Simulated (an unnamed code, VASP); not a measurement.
**Two plane-wave programs on AlP**

```
CELL_PARAMETERS angstrom
0.00000 2.73926 2.73926
2.77268 0.00000 2.73926
2.77268 2.73926 0.00000
ATOMIC_POSITIONS crystal
Al 0.00000 0.00000 0.00000
P 0.25000 0.25000 0.25000
```

Change from the starting cell: uniaxial_x strain +1.2%.

Alike in both runs: task single point; functional r2SCAN; k mesh 8 × 8 × 8; no spin polarisation.

|  | VASP | unnamed code |
| --- | --- | --- |
| version | VASP 6.6.1 | unnamed code |
| potentials or method | VASP PAW PBE potentials, release 64 (Al, P) | plane waves, PAW |
| plane-wave cutoff (eV) | 550 | 500 |
| occupations | gaussian, width 0.01 eV | fixed |
| valence electrons in the cell | 8 | 8 |

VASP gave:

| Item | Value |
| --- | --- |
| gap on the k mesh at the Fermi level (eV) | 1.91 |
| pressure (GPa) | -1.4 |
| traceless stress, the component that is largest in VASP (GPa) | -0.59 |

**Question.** What did the unnamed code give for the same quantities?

**Answer.** gap on the k mesh at the Fermi level (eV): 1.91; pressure (GPa): -1.1; traceless stress, the component that is largest in VASP (GPa): -0.59.

VASP's potentials were made for PBE, not for r2SCAN.

Cost of the runs:

|  | VASP | unnamed code |
| --- | --- | --- |
| wall time | not given | 2.1 s |
| run on | 1 core | 4 threads |
| processor | Intel Xeon 8259CL | not recorded |
| launch command | `mpirun -np 1 vasp_std > vasp.out` | `dft run input.yaml --threads 4 --pin off --max-ram 3686MiB --backend cpu --events-out ev --progress --plain --runs-dir out` |

Each time is that of a single run on a host shared with other jobs, which can slow it. A run may also have computed things that aren't shown. The unnamed code was a development build. These times show the scale of the cost.
